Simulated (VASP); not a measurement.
Set up this calculation in VASP 6.6.1, as the native input.

```
Task                   : single point
Functional             : LDA
Potentials or basis    : VASP PAW LDA potentials, release 64 (Mo_sv)
Cutoff                 : 400 eV
k mesh                 : 12 × 12 × 1
Occupations            : methfessel-paxton, width 0.1 eV
Spin                   : no spin polarisation
Dipole correction      : yes
Further INCAR settings : ALGO = Normal; EDIFF = 1e-06; NBANDS = 36; NELMDL = -8
```

The structure of Mo lies in POSCAR:

```
Mo
1.0
    3.0128266352      0.0000000000      0.0000000000
    0.0000000000      3.0128266352      0.0000000000
    0.0000000000      0.0000000000     25.4736106834
Mo
4
Direct
    0.0000000000      0.0000000000      0.5661919754
    0.5000000000      0.5000000000      0.6239007763
    1.0000000000      0.0000000000      0.6892295467
    0.5000000000      0.5000000000      0.7455198580
```

One way to write it, as run:

INCAR

```
ALGO     = Normal         # electronic algorithm
DIPOL    = 0.5 0.5 0.656
EDIFF    = 1E-6           # SCF threshold, eV
ENCUT    = 400            # plane-wave cutoff, eV
GGA_COMPAT= F            
IDIPOL   = 3            
ISIF     = 2              # what is computed and relaxed
ISMEAR   = 1              # smearing method
LASPH    = T              # aspherical terms in the spheres
LCHARG   = F              # write CHGCAR
LDIPOL   = T            
LREAL    = F              # projectors in reciprocal space
LWAVE    = F              # write WAVECAR
NBANDS   = 36             # bands
NELM     = 120            # most SCF steps
NELMDL   = -8           
PREC     = Accurate       # precision mode
SIGMA    = 0.1            # smearing width, eV
```

KPOINTS

```
k-points
0
Gamma
  12 12 1
```

Potentials or basis: VASP PAW LDA potentials, release 64 (Mo_sv).

Command:

```console
$ cat potpaw_LDA.64/Mo_sv/POTCAR > POTCAR
$ mpirun -np 1 vasp_std > vasp.out
```

Results of the run:

```
Largest force          : 0.378 eV/Å
Band gap on the k mesh : zero (bands 28 and 29 overlap by 2.37 eV)
```

Wall time 4.9 min on 1 thread of Intel(R) Xeon(R) Processor (Emerald Rapids) (shared host), peak memory 0.26 GiB.
